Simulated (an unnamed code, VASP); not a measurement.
**Two plane-wave programs on MgZr4N2**

```
Mg Zr N
1.0
     3.28464    0.00000    0.00000
    -1.64232    2.84459    0.00000
     0.00000    0.00000   26.03368
Mg Zr N
2 8 4
Direct
  0.66667 0.33333 0.75000
  0.33333 0.66667 0.25000
  0.00000 0.00000 0.85217
  0.66667 0.33333 0.94765
  0.00000 0.00000 0.14783
  0.33333 0.66667 0.05235
  0.00000 0.00000 0.64783
  0.66667 0.33333 0.55235
  0.00000 0.00000 0.35217
  0.33333 0.66667 0.44765
  0.33333 0.66667 0.89734
  0.66667 0.33333 0.10266
  0.33333 0.66667 0.60266
  0.66667 0.33333 0.39734
```

Alike in both runs: functional PBE; k mesh 12 × 12 × 2; occupations gaussian, width 0.1 eV; no spin polarisation.

The unnamed code relaxed the structure, and its values are those at the end. VASP's run is a single point on that final structure, the one shown.

|  | VASP | unnamed code |
| --- | --- | --- |
| version | VASP 6.6.1 | unnamed code |
| potentials or method | VASP PAW PBE potentials, release 64 (Mg, Zr_sv, N) | scalar-relativistic, plane waves, PAW |
| plane-wave cutoff (eV) | 520 | 420 |
| valence electrons in the cell | 120 | 136 |

The unnamed code gave:

| Item | Value |
| --- | --- |
| gap on the k mesh at the Fermi level (eV) | none |
| pressure (GPa) | 0.0 |
| rms of the force components (eV/Å) | 0.000 |

Problem. What did VASP give for the same quantities?

Solution. gap on the k mesh at the Fermi level (eV): none; pressure (GPa): 0.1; rms of the force components (eV/Å): 0.011.

A gap of «none» marks a metal or a gap that the smearing closes. With one functional, cell and mesh, what is left measures potentials, basis and numerics. VASP's potentials hold 120 valence electrons a cell and the unnamed code's 136, so a difference there can come from the potentials and not from the codes.

Cost of the runs:

|  | unnamed code | VASP |
| --- | --- | --- |
| wall time | 6.7 min | not given |
| run on | 1 thread | 1 core |
| processor | Arm Neoverse V2 | Intel Xeon Platinum 8488C (Sapphire Rapids) |
| launch command | `dft run input.yaml --threads 1 --pin off --max-ram 2560MiB --backend cpu --events-out ev --progress --plain --runs-dir out` | `mpirun -np 1 vasp_std > vasp.out` |

Each run was timed once on a shared host, so it is rough. The unnamed code's time covers its whole relaxation, of 8 steps. The unnamed code was a development build.
